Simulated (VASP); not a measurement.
SiC3: relaxation of cell and atoms with PBE

Crystal: SiC3.

```
CELL_PARAMETERS angstrom
2.81527 1.62540 3.33800
-2.81527 1.62540 3.33800
0.00000 -3.25080 3.33800
ATOMIC_POSITIONS crystal
Si 0.62273 0.62273 0.62273
Si 0.37727 0.37727 0.37727
C 0.70914 0.14607 0.14607
C 0.85393 0.29086 0.85393
C 0.14607 0.70914 0.14607
C 0.29086 0.85393 0.85393
C 0.14607 0.14607 0.70914
C 0.85393 0.85393 0.29086
```

```yaml
Program: VASP 6.6.1
Task: relaxation of cell and atoms
Functional: PBE
Potentials_or_basis: VASP PAW PBE potentials, release 64 (Si, C)
Cutoff: 600 eV
k_mesh: 6 × 6 × 6
Occupations: gaussian, width 0.02 eV
Spin: no spin polarisation
Dipole_correction: no
Further_INCAR_settings: ALGO = Normal; EDIFF = 1e-07; IBRION = 2; EDIFFG = -0.01; NSW = 100; ISIF = 3
```

The relaxed volume is 11.40 Å³/atom and the relaxed cell is a = 4.647 Å, b = 4.647 Å, c = 4.647 Å, α = 74.58°, β = 74.58°, γ = 74.58°. The space group after relaxing (to 0.1 Å) is R-3m (No. 166). The energy gained by relaxing is 0.1 meV/atom, the ionic steps are 10 and the pressure after relaxing is 0.0 GPa. The largest force after relaxing is 0.006 eV/Å and the band gap on the k mesh is 0.88 eV (least direct gap 1.75 eV).

Forces in eV/Å, atoms in the order of the input:
```
Si   0.000  0.000  0.006
Si   0.000  0.000 -0.006
C    0.001  0.001  0.000
C    0.001 -0.001  0.000
C   -0.001  0.001  0.000
C   -0.001 -0.001  0.000
C    0.000 -0.001  0.000
C    0.000  0.001  0.000
```

Step by step:
| step | energy change (eV) | largest force (eV/Å) | pressure (GPa) | volume (Å³) |
| --- | --- | --- | --- | --- |
| 1 | 0.0000 | 0.0396 | -0.16 | 91.65 |
| 2 | -0.0002 | 0.0607 | -0.22 | 91.50 |
| 3 | -0.0003 | 0.0255 | -0.20 | 91.55 |
| 4 | -0.0005 | 0.0097 | 0.18 | 91.30 |
| 5 | -0.0005 | 0.0104 | 0.16 | 91.31 |
| 6 | -0.0007 | 0.0102 | 0.09 | 91.24 |
| 7 | -0.0007 | 0.0156 | 0.02 | 91.15 |
| 8 | -0.0007 | 0.0154 | 0.02 | 91.16 |
| 9 | -0.0007 | 0.0151 | 0.02 | 91.16 |
| 10 | -0.0008 | 0.0057 | 0.00 | 91.17 |

Final structure:
```cif
data_structure
_symmetry_space_group_name_H-M 'P 1'
_symmetry_Int_Tables_number 1
_cell_length_a 4.6470
_cell_length_b 4.6470
_cell_length_c 4.6470
_cell_angle_alpha 74.578
_cell_angle_beta 74.578
_cell_angle_gamma 74.578
_cell_volume 91.17
loop_
_atom_site_label
_atom_site_type_symbol
_atom_site_fract_x
_atom_site_fract_y
_atom_site_fract_z
_atom_site_occupancy
Si1 Si 0.62310 0.62310 0.62310 1
Si2 Si 0.37690 0.37690 0.37690 1
C1 C 0.70896 0.14606 0.14606 1
C2 C 0.85394 0.29104 0.85394 1
C3 C 0.14606 0.70896 0.14606 1
C4 C 0.29104 0.85394 0.85394 1
C5 C 0.14606 0.14606 0.70896 1
C6 C 0.85394 0.85394 0.29104 1
```

Levels at points of the mesh, in eV from the valence-band top:
```csv
k point,band 13,band 14,band 15,band 16,band 17,band 18,band 19,band 20
"(0.00, 0.00, 0.00)",-2.83,-2.83,-1.22,-1.22,0.88,0.88,3.83,3.99
"(0.50, 0.00, 0.00)",-3.73,-2.88,-2.62,-1.65,2.97,3.09,3.66,5.45
"(0.50, 0.50, 0.00)",-3.73,-2.39,-0.95,0.00,1.75,1.96,4.94,5.55
"(0.50, 0.50, 0.50)",-2.65,-0.94,-0.79,-0.79,2.30,2.30,3.35,4.32
```

Run time: 8.3 min on 1 thread of Intel(R) Xeon(R) 6975P-C (Granite Rapids), with other jobs on the host, peak memory 0.26 GiB.

A k mesh can miss the band edges.
